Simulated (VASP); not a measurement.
Write the native input for VASP 6.6.1 that does the following.

```yaml
Task: single point
Functional: LDA
Potentials_or_basis: VASP PAW LDA potentials, release 64 (Sb, Pd)
Cutoff: 520 eV
k_mesh: 4 × 4 × 4
Occupations: fermi-dirac, width 0.1 eV
Spin: no spin polarisation
Dipole_correction: no
Further_INCAR_settings: ALGO = Normal; EDIFF = 1e-06; NBANDS = 26
```

The structure of SbPd3 lies in POSCAR:

```
SbPd3
1.0
   -0.0252000000      3.0739100000      3.3442500000
    3.1556400000     -0.0028600000      3.3219100000
    3.1509600000      3.0468900000      0.0018200000
Sb Pd
1 3
Direct
    0.4995600000      0.4978600000      0.5025400000
    0.7479700000      0.7499100000      0.7455200000
    0.2459100000      0.2551300000      0.2491000000
    0.9976200000      0.0051100000      0.9980000000
```

One way to write it, as run:

INCAR

```
ALGO = Normal
EDIFF = 1E-6
ENCUT = 520
GGA = CA
ISIF = 2
ISMEAR = -1
LASPH = True
LCHARG = True
LELF = True
LREAL = False
LVHAR = True
LWAVE = False
NBANDS = 26
NELM = 80
PREC = Accurate
SIGMA = 0.1
```

KPOINTS

```
k-points
0
Gamma
  4 4 4
```

Potentials or basis: VASP PAW LDA potentials, release 64 (Sb, Pd).

Run with:

```console
$ cat potpaw_LDA.64/Sb/POTCAR potpaw_LDA.64/Pd/POTCAR > POTCAR
$ mpirun -np 1 vasp_std > vasp.out
```

It gave:

```json
{"Pressure": "-5.5 GPa", "Largest force": "0.151 eV/Å", "Band gap on the k mesh": "zero (an odd number of electrons rules out a gap without spin polarisation)"}
```

Caveat: the k points lie up to 0.43 Å⁻¹ apart, too coarse for converged energies and pressures of a metal; spin-orbit coupling is left out, which moves the levels of the heavy elements.

Wall time 110 s on 1 thread of AMD EPYC 7R43 64-Core Processor (Zen 3), on a shared host, peak memory 0.16 GiB.
